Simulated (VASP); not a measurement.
# Al5Ga2Se2Br4 (an interface model) in VASP: further runs, part 2 of 2

VASP 6.6.1. Earlier steps stand in the parts before.

## (3) Single point, PBE

INCAR reads:

```
PREC     = Accurate       # precision mode
ENCUT    = 400            # plane-wave cutoff, eV
EDIFF    = 1E-6           # SCF threshold, eV
ISMEAR   = -1             # smearing method
SIGMA    = 0.1            # smearing width, eV
LREAL    = False          # projectors in reciprocal space
LASPH    = True           # aspherical terms in the spheres
NELM     = 120            # most SCF steps
ALGO     = Normal         # electronic algorithm
ISIF     = 2              # what is computed and relaxed
LWAVE    = False          # write WAVECAR
LCHARG   = False          # write CHGCAR
GGA      = PE             # functional
NBANDS   = 52             # bands
GGA_COMPAT= False
```

KPOINTS reads:

```
regular mesh
0
Gamma
  3 4 1
```

POSCAR reads:

```
Al5Ga2Se2Br4
1.0
   -5.6424060000     -0.0183250000      0.0762960000
   -1.4189320000      3.8328120000     -0.0360940000
    0.1922880000      0.2100160000    -14.9458200000
Al Br Se Ga
5 4 2 2
Direct
    0.1494032886      0.6988830809      0.7713095961
    0.1344998515      0.7153015520      0.4596856316
    0.5512909404      0.4851099565      0.9236684059
    0.5430135240      0.4976180388      0.6200591024
    0.9917868293      0.4372718090      0.3086043776
    0.6238708521      0.9693982538      0.7624284509
    0.6286127159      0.9649336351      0.4638842379
    0.0389393648      0.2753766204      0.9240379232
    0.0427224626      0.2514779761      0.6207388224
    0.0290320339      0.4296649704      0.0756464149
    0.6142980001      0.1189926803      0.2058435441
    0.1718397644      0.8626436944      0.2143163390
    0.4434227597      0.7128930899      0.0706495341
```

Potentials or basis: VASP PAW PBE potentials, release 64 (Al, Br, Se, Ga_d).

On the command line:

```console
$ cat potpaw_PBE.64/Al/POTCAR potpaw_PBE.64/Br/POTCAR potpaw_PBE.64/Se/POTCAR potpaw_PBE.64/Ga_d/POTCAR > POTCAR
$ mpirun -np 1 vasp_std > vasp.out
```

OUTCAR:

```text
PREC = Accurate
   ENCUT = 400
   EDIFF = 1E-6
   ISMEAR = -1
   LREAL = False
   LASPH = True
   NELM = 120
   ISIF = 2
   GGA = PE

 ion  position               nearest neighbor table
   1  0.149  0.699  0.771-   6 2.78   8 3.05   9 3.06   3 3.06   4 3.13
   2  0.134  0.715  0.460-   7 2.68   5 2.77   4 3.17
   3  0.551  0.485  0.924-  13 2.41   8 2.59   1 3.06
   4  0.543  0.498  0.620-   9 2.65   6 2.92   6 3.03   1 3.13   2 3.17
   5  0.992  0.437  0.309-  12 2.66  12 2.69   2 2.77
   6  0.624  0.969  0.762-   1 2.78   4 2.92   4 3.03
   7  0.629  0.965  0.464-   2 2.68
   8  0.039  0.275  0.924-  10 2.36   3 2.59   1 3.05
   9  0.043  0.251  0.621-   4 2.65   1 3.06
  10  0.029  0.430  0.076-   8 2.36
  11  0.614  0.119  0.206-
  12  0.172  0.863  0.214-  13 2.63   5 2.66   5 2.69
  13  0.443  0.713  0.071-   3 2.41  12 2.63

  LATTYP: Found a triclinic cell.
 ALAT       =     5.7167840902
 B/A-ratio  =     0.7149455902
 C/A-ratio  =     2.6148498927
 COS(alpha) =     0.0175385725
 COS(beta)  =     0.0386236814
 COS(gamma) =     0.3754205192

  Lattice vectors:

 A1 = (  -4.2234740000,  -3.8511370000,   0.1123900000)
 A2 = (   1.4189320000,  -3.8328120000,   0.0360940000)
 A3 = (  -0.1922880000,  -0.2100160000,  14.9458200000)

Analysis of symmetry for initial positions (statically):
=====================================================================
 Subroutine PRICEL returns:
 Original cell was already a primitive cell.

 Routine SETGRP: Setting up the symmetry group for a
 triclinic supercell.

 Subroutine GETGRP returns: Found  1 space group operations
 (whereof  1 operations were pure point group operations)
 out of a pool of  2 trial point group operations.

The static configuration has the point symmetry C_1 .

Analysis of symmetry for dynamics (positions and initial velocities):
[... 143 lines left out ...]
   IVDW    =     0    specifies the selected vdW correction
   LEPSILON=     F    determine dielectric tensor
   LRPA    =     F    only Hartree local field effects (RPA)
 non-spin polarized calculation
  energy-cutoff  :      400.00
  volume of cell :      323.49
 maximum number of plane-waves:      5895
 NGX is ok and might be reduce to    40
   NGX = 19   NGY = 13   NGZ = 49

 number of electron      81.0000004 magnetization

 Free energy of the ion-electron system (eV)
  ---------------------------------------------------
  ext. energy  EPLUGINS =         0.00000000
  ---------------------------------------------------
  free energy    TOTEN  =       -37.20350609 eV

  energy without entropy =      -37.05395119  energy(sigma->0) =      -37.12872864

 E-fermi :   4.0496     XC(G=0):  -9.0896

 val. band max:        4.0132546879   @ k =   0.3333   0.5000   0.0000
 cond. band min:       4.0896760012   @ k =   0.3333   0.2500  -0.0000
 fundamental gap:      0.0764213133
 Fermi energy:         4.0496321325

 k-point     1 :       0.0000    0.0000    0.0000
  band No.  band energies     occupation
      1     -13.3331      2.00000
      2     -12.3716      2.00000
      3     -11.8999      2.00000
      4     -11.4245      2.00000
      5     -10.9723      2.00000
      6     -10.9109      2.00000
[... 374 lines left out ...]
     51       7.2102      0.00000
     52       7.5254      0.00000

------------------------ aborting loop because EDIFF is reached ----------------------------------------

  FORCE on cell =-STRESS in cart. coord.  units (eV):
  Direction    XX          YY          ZZ          XY          YZ          ZX
  --------------------------------------------------------------------------------------
  -------------------------------------------------------------------------------------
  Total        1.5169531     -0.1290183      6.5044100      0.8430856     -4.2877635     -1.4442923
  in kB        7.5131581     -0.6390012     32.2150105      4.1756302    -21.2364142     -7.1532840
  external PRESSURE =      13.0297225 kB  Pullay stress =       0.0000000 kB

 VOLUME and BASIS-vectors are now :
 -----------------------------------------------------------------------------
  energy-cutoff  :      400.00
  volume of cell :      323.49
      direct lattice vectors                 reciprocal lattice vectors
    -5.642406000 -0.018325000  0.076296000    -0.177059640 -0.065578764 -0.003199492
    -1.418932000  3.832812000 -0.036094000    -0.000797116  0.260644344  0.003652272
     0.192288000  0.210016000-14.945820000    -0.000901936 -0.000964222 -0.066933493

 POSITION                                       TOTAL-FORCE (eV/Angst)
 -----------------------------------------------------------------------------------
     -1.68635      2.83794    -11.54168        -0.295956     -0.026621      0.023047
     -1.68548      2.83569     -6.88594        -0.106072      0.166199     -0.134728
     -3.62134      2.04322    -13.78043         0.194738     -0.368635      1.409748
     -3.65076      2.02755     -9.24382         0.204369      0.149126      0.389080
     -6.15718      1.72262     -4.55246         0.329927      0.068921      0.521888
     -4.74904      3.86421    -11.38251        -0.240331     -0.231534     -0.161144
     -4.82686      3.78431     -6.92000        -0.066893     -0.037028     -0.178156
     -0.43277      1.24882    -13.81747         0.481150     -0.912330      3.193230
     -0.47853      1.09345     -9.28327         0.258027      0.078807     -0.003258
     -0.75893      1.66218     -1.14389        -0.600896      0.921345     -3.045215
     -3.59538      0.48805     -3.03393         0.125464     -0.070235     -0.233380
     -2.15241      3.34821     -3.22116         0.000555      0.007254      0.032403
     -3.49993      2.73910     -1.04782        -0.284083      0.254731     -1.813516
 -----------------------------------------------------------------------------------
    total drift:                                0.000301      0.000014     -0.000613

  FREE ENERGIE OF THE ION-ELECTRON SYSTEM (eV)
  ---------------------------------------------------
  free  energy   TOTEN  =       -37.2035060935 eV

  energy  without entropy=      -37.0539511900  energy(sigma->0) =      -37.12872864
```

OSZICAR:

```text
N       E                     dE             d eps       ncg     rms          rms(c)
DAV:   1     0.573826611384E+03    0.57383E+03   -0.27733E+04   728   0.131E+03
DAV:   2     0.631917466603E+02   -0.51063E+03   -0.48402E+03   848   0.316E+02
DAV:   3    -0.304589179653E+02   -0.93651E+02   -0.88486E+02   868   0.126E+02
DAV:   4    -0.379723650974E+02   -0.75134E+01   -0.73354E+01   940   0.371E+01
DAV:   5    -0.382120029774E+02   -0.23964E+00   -0.23755E+00   888   0.625E+00    0.129E+01
DAV:   6    -0.373251669767E+02    0.88684E+00   -0.25582E+00  1160   0.124E+01    0.889E+00
DAV:   7    -0.372789983834E+02    0.46169E-01   -0.17779E+00   860   0.707E+00    0.466E+00
DAV:   8    -0.372117359702E+02    0.67262E-01   -0.66381E-01   896   0.620E+00    0.799E-01
DAV:   9    -0.372053650762E+02    0.63709E-02   -0.99971E-02   944   0.166E+00    0.485E-01
DAV:  10    -0.372034783660E+02    0.18867E-02   -0.41467E-02   856   0.102E+00    0.281E-01
DAV:  11    -0.372035248330E+02   -0.46467E-04   -0.39340E-03   880   0.377E-01    0.163E-01
DAV:  12    -0.372034439453E+02    0.80888E-04   -0.90454E-04   920   0.158E-01    0.826E-02
DAV:  13    -0.372035027208E+02   -0.58775E-04   -0.39767E-04   852   0.938E-02    0.349E-02
DAV:  14    -0.372035060851E+02   -0.33643E-05   -0.57321E-05   944   0.454E-02    0.232E-02
DAV:  15    -0.372035060935E+02   -0.84128E-08   -0.90714E-06   856   0.169E-02
   1 F= -.37203506E+02 E0= -.37128729E+02  d E =-.149555E+00
```

Run time: 1.7 min. Hardware: 1 thread of Intel Xeon 8481C, shared host; peak memory 0.36 GiB.

What came out:

```yaml
Free_energy: -37.2035 eV
Pressure: 1.3 GPa
Largest_force: 3.356 eV/Å
Band_gap_on_the_k_mesh: zero (an odd number of electrons rules out a gap without spin polarisation)
```

Forces on the atoms (eV/Å):
```
Al  -0.296 -0.027  0.023
Al  -0.106  0.166 -0.135
Al   0.195 -0.369  1.410
Al   0.204  0.149  0.389
Al   0.330  0.069  0.522
Br  -0.240 -0.232 -0.161
Br  -0.067 -0.037 -0.178
Br   0.481 -0.912  3.193
Br   0.258  0.079 -0.003
Se  -0.601  0.921 -3.045
Se   0.125 -0.070 -0.233
Ga   0.001  0.007  0.032
Ga  -0.284  0.255 -1.814
```

Stress tensor (GPa, compression positive):
```
 0.75  0.42 -0.72
 0.42 -0.06 -2.12
-0.72 -2.12  3.22
```

Caveat: the k points lie up to 0.42 Å⁻¹ apart, too coarse for converged energies and pressures of a metal; an odd number of electrons without spin polarisation forces a metal; a magnetic or distorted state may lie lower.

## (4) Single point, PBE

INCAR reads:

```
SYSTEM = Al5Ga2Se2Br4
PREC = Accurate
ENCUT = 400
EDIFF = 1E-6
ISMEAR = -1
SIGMA = 0.1
LREAL = .FALSE.
LASPH = .TRUE.
NELM = 120
ALGO = Normal
ISIF = 2
LWAVE = .FALSE.
LCHARG = .FALSE.
GGA = PE
NBANDS = 52
GGA_COMPAT = .FALSE.
```

KPOINTS reads:

```
Automatic mesh
0
G
  3 4 1
  0 0 0
```

POSCAR reads:

```
Al5Ga2Se2Br4
1.0
   -5.6424060000     -0.0183250000      0.0762960000
   -1.4189320000      3.8328120000     -0.0360940000
    0.1922880000      0.2100160000    -14.9458200000
Al Br Se Ga
5 4 2 2
Direct
    0.1505629867      0.7006218427      0.7712662878
    0.1341025575      0.7197136799      0.4595754628
    0.5490566931      0.4818750909      0.9213147241
    0.5426248808      0.4965145865      0.6198791308
    0.9881838644      0.4402480281      0.3088314434
    0.6242776238      0.9694216345      0.7617229822
    0.6294111859      0.9651674515      0.4636245319
    0.0391251980      0.2739513348      0.9225202161
    0.0404467572      0.2523638605      0.6207001091
    0.0309291708      0.4289852345      0.0777418020
    0.6146099552      0.1181530901      0.2056659764
    0.1727142418      0.8618382869      0.2150305714
    0.4431745602      0.7138897035      0.0716047906
```

Potentials or basis: VASP PAW PBE potentials, release 64 (Al, Br, Se, Ga_d).

On the command line:

```console
$ cat potpaw_PBE.64/Al/POTCAR potpaw_PBE.64/Br/POTCAR potpaw_PBE.64/Se/POTCAR potpaw_PBE.64/Ga_d/POTCAR > POTCAR
$ mpirun -np 1 vasp_std > vasp.out
```

OUTCAR:

```text
SYSTEM = Al5Ga2Se2Br4
   PREC = Accurate
   ENCUT = 400
   EDIFF = 1E-6
   ISMEAR = -1
   LREAL = .FALSE.
   LASPH = .TRUE.
   NELM = 120
   ISIF = 2
   GGA = PE

 ion  position               nearest neighbor table
   1  0.151  0.701  0.771-   6 2.79   3 3.03   8 3.04   9 3.05   4 3.13
   2  0.134  0.720  0.460-   7 2.68   5 2.77   4 3.17
   3  0.549  0.482  0.921-  13 2.46   8 2.60   1 3.03
   4  0.543  0.497  0.620-   9 2.64   6 2.91   6 3.02   1 3.13   2 3.17
   5  0.988  0.440  0.309-  12 2.67  12 2.69   2 2.77
   6  0.624  0.969  0.762-   1 2.79   4 2.91   4 3.02
   7  0.629  0.965  0.464-   2 2.68
   8  0.039  0.274  0.923-  10 2.41   3 2.60   1 3.04
   9  0.040  0.252  0.621-   4 2.64   1 3.05
  10  0.031  0.429  0.078-   8 2.41
  11  0.615  0.118  0.206-
  12  0.173  0.862  0.215-  13 2.62   5 2.67   5 2.69
  13  0.443  0.714  0.072-   3 2.46  12 2.62

  LATTYP: Found a triclinic cell.
 ALAT       =     5.7167840902
 B/A-ratio  =     0.7149455902
 C/A-ratio  =     2.6148498927
 COS(alpha) =     0.0175385725
 COS(beta)  =     0.0386236814
 COS(gamma) =     0.3754205192

  Lattice vectors:

 A1 = (  -4.2234740000,  -3.8511370000,   0.1123900000)
 A2 = (   1.4189320000,  -3.8328120000,   0.0360940000)
 A3 = (  -0.1922880000,  -0.2100160000,  14.9458200000)

Analysis of symmetry for initial positions (statically):
=====================================================================
 Subroutine PRICEL returns:
 Original cell was already a primitive cell.

 Routine SETGRP: Setting up the symmetry group for a
 triclinic supercell.

 Subroutine GETGRP returns: Found  1 space group operations
 (whereof  1 operations were pure point group operations)
 out of a pool of  2 trial point group operations.

The static configuration has the point symmetry C_1 .

Analysis of symmetry for dynamics (positions and initial velocities):
[... 144 lines left out ...]
   LEPSILON=     F    determine dielectric tensor
   LRPA    =     F    only Hartree local field effects (RPA)
 non-spin polarized calculation
  energy-cutoff  :      400.00
  volume of cell :      323.49
 maximum number of plane-waves:      5895
 NGX is ok and might be reduce to    40
   NGX = 19   NGY = 13   NGZ = 49

 number of electron      80.9999999 magnetization

 Free energy of the ion-electron system (eV)
  ---------------------------------------------------
  ext. energy  EPLUGINS =         0.00000000
  ---------------------------------------------------
  free energy    TOTEN  =       -37.45745792 eV

  energy without entropy =      -37.30705847  energy(sigma->0) =      -37.38225820

 E-fermi :   4.0318     XC(G=0):  -9.0902

 val. band max:        4.0242394693   @ k =   0.0000   0.5000   0.0000
 cond. band min:       4.0645174485   @ k =   0.3333   0.2500  -0.0000
 fundamental gap:      0.0402779792
 Fermi energy:         4.0317681187

 k-point     1 :       0.0000    0.0000    0.0000
  band No.  band energies     occupation
      1     -13.1124      2.00000
      2     -12.3867      2.00000
      3     -11.9132      2.00000
      4     -11.4476      2.00000
      5     -10.9528      2.00000
      6     -10.8905      2.00000
[... 374 lines left out ...]
     51       7.2182      0.00000
     52       7.5275      0.00000

------------------------ aborting loop because EDIFF is reached ----------------------------------------

  FORCE on cell =-STRESS in cart. coord.  units (eV):
  Direction    XX          YY          ZZ          XY          YZ          ZX
  --------------------------------------------------------------------------------------
  -------------------------------------------------------------------------------------
  Total        1.4373723     -0.4513358      5.3462070      0.8443240     -3.7988068     -1.4787085
  in kB        7.1190105     -2.2353737     26.4786682      4.1817639    -18.8147122     -7.3237405
  external PRESSURE =      10.4541016 kB  Pullay stress =       0.0000000 kB

 VOLUME and BASIS-vectors are now :
 -----------------------------------------------------------------------------
  energy-cutoff  :      400.00
  volume of cell :      323.49
      direct lattice vectors                 reciprocal lattice vectors
    -5.642406000 -0.018325000  0.076296000    -0.177059640 -0.065578764 -0.003199492
    -1.418932000  3.832812000 -0.036094000    -0.000797116  0.260644344  0.003652272
     0.192288000  0.210016000-14.945820000    -0.000901936 -0.000964222 -0.066933493

 POSITION                                       TOTAL-FORCE (eV/Angst)
 -----------------------------------------------------------------------------------
     -1.69537      2.84457    -11.54101        -0.270641     -0.021657     -0.006881
     -1.68951      2.85259     -6.88448        -0.119751      0.150671     -0.133102
     -3.60459      2.03037    -13.74531         0.170153     -0.246961      1.104925
     -3.64704      2.02329     -9.24112         0.217086      0.154868      0.383269
     -6.14103      1.73414     -4.55623         0.326918      0.072506      0.548671
     -4.75150      3.86415    -11.37194        -0.234400     -0.241798     -0.154448
     -4.83175      3.78514     -6.91606        -0.039440     -0.023407     -0.165822
     -0.43209      1.24303    -13.79472         0.510062     -0.779330      2.852786
     -0.46695      1.09688     -9.28289         0.219852      0.072407     -0.001829
     -0.76827      1.65998     -1.17504        -0.644725      0.783237     -2.745536
     -3.59598      0.48479     -3.03122         0.163816     -0.083382     -0.275459
     -2.15607      3.34526     -3.23174         0.036843      0.026195      0.016524
     -3.49976      2.74312     -1.06215        -0.335773      0.136650     -1.423100
 -----------------------------------------------------------------------------------
    total drift:                               -0.000350     -0.000159     -0.000030

  FREE ENERGIE OF THE ION-ELECTRON SYSTEM (eV)
  ---------------------------------------------------
  free  energy   TOTEN  =       -37.4574579233 eV

  energy  without entropy=      -37.3070584724  energy(sigma->0) =      -37.38225820
```

OSZICAR:

```text
N       E                     dE             d eps       ncg     rms          rms(c)
DAV:   1     0.572532247907E+03    0.57253E+03   -0.27738E+04   728   0.131E+03
DAV:   2     0.622405985192E+02   -0.51029E+03   -0.48389E+03   856   0.316E+02
DAV:   3    -0.310327898681E+02   -0.93273E+02   -0.88564E+02   864   0.126E+02
DAV:   4    -0.381845144981E+02   -0.71517E+01   -0.69421E+01   936   0.363E+01
DAV:   5    -0.384474097237E+02   -0.26290E+00   -0.26081E+00   920   0.660E+00    0.127E+01
DAV:   6    -0.375707777462E+02    0.87663E+00   -0.25680E+00  1128   0.115E+01    0.856E+00
DAV:   7    -0.375195687213E+02    0.51209E-01   -0.16384E+00   860   0.691E+00    0.451E+00
DAV:   8    -0.374646690428E+02    0.54900E-01   -0.62352E-01   896   0.545E+00    0.761E-01
DAV:   9    -0.374574949198E+02    0.71741E-02   -0.83885E-02   908   0.150E+00    0.467E-01
DAV:  10    -0.374577609110E+02   -0.26599E-03   -0.29360E-02   920   0.821E-01    0.258E-01
DAV:  11    -0.374574008367E+02    0.36007E-03   -0.36642E-03   836   0.405E-01    0.153E-01
DAV:  12    -0.374573906378E+02    0.10199E-04   -0.75560E-04   904   0.146E-01    0.904E-02
DAV:  13    -0.374574758957E+02   -0.85258E-04   -0.52138E-04   852   0.116E-01    0.328E-02
DAV:  14    -0.374574565824E+02    0.19313E-04   -0.11875E-04   936   0.741E-02    0.229E-02
DAV:  15    -0.374574573222E+02   -0.73978E-06   -0.16708E-05   864   0.205E-02    0.142E-02
DAV:  16    -0.374574581387E+02   -0.81649E-06   -0.10303E-05   840   0.136E-02    0.642E-03
DAV:  17    -0.374574579233E+02    0.21536E-06   -0.14680E-06   488   0.544E-03
   1 F= -.37457458E+02 E0= -.37382258E+02  d E =-.150399E+00
```

stdout:

```text
POSCAR found type information on POSCAR AlBrSeGa
 POSCAR found :  4 types and      13 ions
 scaLAPACK will be used
 LDA part: xc-table for (Slater+PW92), standard interpolation
 POSCAR, INCAR and KPOINTS ok, starting setup
 FFT: planning ... GRIDC
 FFT: planning ... GRID_SOFT
 FFT: planning ... GRID
 WAVECAR not read
 entering main loop
```

Run time: 1.9 min. Hardware: 1 thread of Intel Xeon 8481C, shared host; peak memory 0.36 GiB.

Results:

```
Free energy            : -37.4575 eV
Pressure               : 1.0 GPa
Largest force          : 3.001 eV/Å
Band gap on the k mesh : zero (an odd number of electrons rules out a gap without spin polarisation)
```

Forces on the atoms (eV/Å):
```
Al  -0.271 -0.022 -0.007
Al  -0.120  0.151 -0.133
Al   0.170 -0.247  1.105
Al   0.217  0.155  0.383
Al   0.327  0.073  0.549
Br  -0.234 -0.242 -0.154
Br  -0.039 -0.023 -0.166
Br   0.510 -0.779  2.853
Br   0.220  0.072 -0.002
Se  -0.645  0.783 -2.746
Se   0.164 -0.083 -0.275
Ga   0.037  0.026  0.017
Ga  -0.336  0.137 -1.423
```

Caveat: the k points lie up to 0.42 Å⁻¹ apart, too coarse for converged energies and pressures of a metal; an odd number of electrons without spin polarisation forces a metal; a magnetic or distorted state may lie lower.

## (5) Overview

```tsv
cell	gap on the mesh (eV)	pressure (GPa)	largest force (eV/Å)
as given, atomic positions A	none	1.5	3.62
as given, atomic positions B	none	1.3	3.36
as given, atomic positions C	none	1.0	3.00
```

Alike in all rows: task single point; level PBE; potentials or basis VASP PAW PBE potentials, release 64 (Al, Br, Se, Ga_d); no spin polarisation; k mesh 3 × 4 × 1; cutoff (eV) 400; smearing fermi-dirac 0.1 eV.

Caveats: all runs use coarse meshes; an odd number of electrons without spin polarisation forces a metal; a magnetic or distorted state may lie lower.

Absolute energies hang on the potentials; compare differences alone.

The gap in the log of VASP goes by the Fermi energy; the results here count the filled bands.